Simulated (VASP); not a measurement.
## CdTe: relaxation of cell and atoms with RPBE

The system is CdTe.

```
CELL_PARAMETERS angstrom
0.00000 3.28211 3.28211
3.28211 0.00000 3.28211
3.28211 3.28211 0.00000
ATOMIC_POSITIONS crystal
Cd 0.00000 0.00000 0.00000
Te 0.75000 0.75000 0.75000
```

- Program: VASP 6.6.1
- Task: relaxation of cell and atoms
- Functional: RPBE
- Potentials or basis: VASP PAW PBE potentials, release 64 (Cd, Te)
- Cutoff: 500 eV
- k mesh: 8 × 8 × 8
- Occupations: gaussian, width 0.02 eV
- Spin: no spin polarisation
- Dipole correction: no
- Further INCAR settings: ALGO = Normal; EDIFF = 1e-07; IBRION = 2; EDIFFG = -0.002; NSW = 100; ISIF = 3

```
Relaxed volume                        : 37.97 Å³/atom
Relaxed cell                          : a = 4.753 Å, b = 4.753 Å, c = 4.753 Å, α = 60.00°, β = 60.00°, γ = 60.00°
Space group after relaxing (to 0.1 Å) : F-43m (No. 216)
Energy gained by relaxing             : 19.9 meV/atom
Ionic steps                           : 3
Pressure after relaxing               : 0.0 GPa
Band gap on the k mesh                : 0.59 eV
```

The path:
```
step  energy change (eV)  largest force (eV/Å)  pressure (GPa)  volume (Å³)
   1              0.0000                0.0000            2.61        70.71
   2             -0.0390                0.0000           -0.32        76.76
   3             -0.0398                0.0000            0.01        75.94
```

Final structure:
```
CELL_PARAMETERS angstrom
0.00000 3.36102 3.36102
3.36102 0.00000 3.36102
3.36102 3.36102 0.00000
ATOMIC_POSITIONS crystal
Cd 0.00000 0.00000 0.00000
Te 0.75000 0.75000 0.75000
```

Levels at points of the mesh, in eV from the valence-band top:
| k point | band 7 | band 8 | band 9 | band 10 | band 11 | band 12 |
| --- | --- | --- | --- | --- | --- | --- |
| (0.00, 0.00, 0.00) | 0.00 | 0.00 | 0.00 | 0.59 | 4.72 | 4.72 |
| (0.50, 0.00, 0.00) | -3.79 | -0.62 | -0.62 | 1.82 | 5.29 | 5.29 |
| (0.50, 0.50, 0.00) | -3.76 | -1.50 | -1.50 | 2.75 | 3.01 | 8.48 |

Run time: 3.1 min on 1 thread of Intel(R) Xeon(R) Processor (Emerald Rapids), on a shared host, peak memory 0.23 GiB.

Caveat: semilocal functionals underestimate gaps, and a narrow one can read as zero; the PAW data sets were made with another functional, which shifts forces and pressure a little; spin-orbit coupling is left out, which moves the levels of the heavy elements.
